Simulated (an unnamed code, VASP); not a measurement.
**In3GaN4: VASP beside the unnamed code**

```
CELL_PARAMETERS angstrom
3.44675 0.00000 0.00000
-1.72337 2.98497 0.00000
0.00000 0.00000 11.23484
ATOMIC_POSITIONS crystal
In 0.00000 0.00000 0.74934
In 0.33333 0.66667 0.00865
In 0.33333 0.66667 0.48983
Ga 0.00000 0.00000 0.24688
N 0.00000 0.00000 0.07510
N 0.00000 0.00000 0.55781
N 0.33333 0.66667 0.29610
N 0.33333 0.66667 0.81709
```

Alike in both runs: functional PBEsol; k mesh 12 × 12 × 4; occupations gaussian, width 0.1 eV; no spin polarisation.

The unnamed code relaxed the structure, and its values are those at the end. VASP's run is a single point on that final structure, the one shown.

```csv
,VASP,unnamed code
version,VASP 6.6.1,unnamed code
potentials or method,"VASP PAW PBE potentials, release 64 (In_d, Ga_d, N)","scalar-relativistic, plane waves, PAW"
plane-wave cutoff (eV),600,420
valence electrons in the cell,72,72
```

```csv
,VASP,unnamed code,unnamed code less VASP
gap on the k mesh at the Fermi level (eV),none,none,-
pressure (GPa),0.1,0.0,-0.05
rms of the force components (eV/Å),0.009,0.000,-0.0084
```

VASP's potentials were made for PBE, not for PBEsol. A gap of «none» marks a metal or a gap that the smearing closes.

Run times:

|  | VASP | unnamed code |
| --- | --- | --- |
| wall time | not given | 144 s |
| run on | 1 core | 2 threads |
| processor | virtual AMD Turin | Arm Neoverse V2 |
| launch command | `mpirun -np 1 vasp_std > vasp.out` | `dft run input.yaml --threads 2 --pin off --max-ram 5120MiB --backend cpu --events-out ev --progress --plain --runs-dir out` |

Each run was timed once on a shared host, so it is rough. The unnamed code's time covers its whole relaxation, of 8 steps. The unnamed code was a development build. These times show the scale of the cost.
